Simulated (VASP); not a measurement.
Write the native input for VASP 6.6.1 that does the following.

```yaml
Task: single point
Functional: LDA
Potentials_or_basis: VASP PAW LDA potentials, release 64 (W_sv)
Cutoff: 400 eV
k_mesh: 12 × 12 × 1
Occupations: methfessel-paxton, width 0.1 eV
Spin: no spin polarisation
Dipole_correction: yes
Further_INCAR_settings: ALGO = Normal; EDIFF = 1e-06; NBANDS = 36; NELMDL = -8
```

The structure of W lies in POSCAR:

```
W
1.0
    2.8169337498      0.0000000043      0.0000000000
   -0.9389778795      2.6558306219      0.0000000000
    0.0000000000      0.0000000000     28.4877037038
W
4
Direct
    0.5000000000      0.5000000000      0.5388734843
    0.0000000000      0.0000000000      0.6136652945
    0.5000000000      0.5000000000      0.6892059380
    0.0000000000      0.0000000000      0.7614618727
```

One way to write it, as run:

INCAR

```
ALGO = Normal ; DIPOL = 0.5 0.5 0.651
EDIFF = 1E-6 ; ENCUT = 400
GGA_COMPAT = False ; IDIPOL = 3
ISIF = 2 ; ISMEAR = 1
LASPH = True ; LCHARG = False
LDIPOL = True ; LREAL = False
LWAVE = False ; NBANDS = 36
NELM = 120 ; NELMDL = -8
PREC = Accurate ; SIGMA = 0.1
```

KPOINTS

```
k-points
0
Gamma
  12 12 1
```

Potentials or basis: VASP PAW LDA potentials, release 64 (W_sv).

Command:

```console
$ cat potpaw_LDA.64/W_sv/POTCAR > POTCAR
$ mpirun -np 1 vasp_std > vasp.out
```

Results of the run:

```
Largest force          : 0.780 eV/Å
Band gap on the k mesh : zero (bands 28 and 29 overlap by 1.80 eV)
```

Caveat: spin-orbit coupling is left out, which moves the levels of the heavy elements.

Run time: 7.5 min on 1 thread of Intel Xeon 8481C (shared host), peak memory 0.29 GiB.
